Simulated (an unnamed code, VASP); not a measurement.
## One calculation of ZrS, two programs

```xyz
2
Lattice="0.0000 2.6637 2.6637 2.6637 0.0000 2.6637 2.6637 2.6637 0.0000" Properties=species:S:1:pos:R:3 pbc="T T T"
Zr    0.0000    0.0000    0.0000
S     2.6637    2.6637    2.6637
```

Alike in both runs: task single point; functional r2SCAN; k mesh 14 × 14 × 14; occupations gaussian, width 0.1 eV; no spin polarisation.

|  | VASP | unnamed code |
| --- | --- | --- |
| version | VASP 6.6.1 | unnamed code |
| potentials or method | VASP PAW PBE potentials, release 64 (Zr_sv, S), cutoff 520 eV | scalar-relativistic, plane waves, PAW |
| valence electrons in the cell | 18 | 18 |

|  | VASP | unnamed code | unnamed code less VASP |
| --- | --- | --- | --- |
| gap on the k mesh at the Fermi level (eV) | none | none | - |
| pressure (GPa) | -7.2 | -7.2 | +0.02 |

VASP's potentials were made for PBE, not for r2SCAN. A gap of «none» marks a metal or a gap that the smearing closes.

Time and hardware:

|  | VASP | unnamed code |
| --- | --- | --- |
| wall time | not given | 5 s |
| run on | 1 core | 1 thread |
| processor | AMD EPYC 9R45 (Zen 5) | Intel Xeon Platinum 8559C (Emerald Rapids) |
| launch command | `mpirun -np 1 vasp_std > vasp.out` | `dft run input.yaml --threads 1 --pin off --max-ram 2560MiB --backend cpu --events-out ev --progress --plain --runs-dir out` |

Each time is that of a single run on a host shared with other jobs, which can slow it. A time includes anything else that the run computed. The unnamed code was a development build.
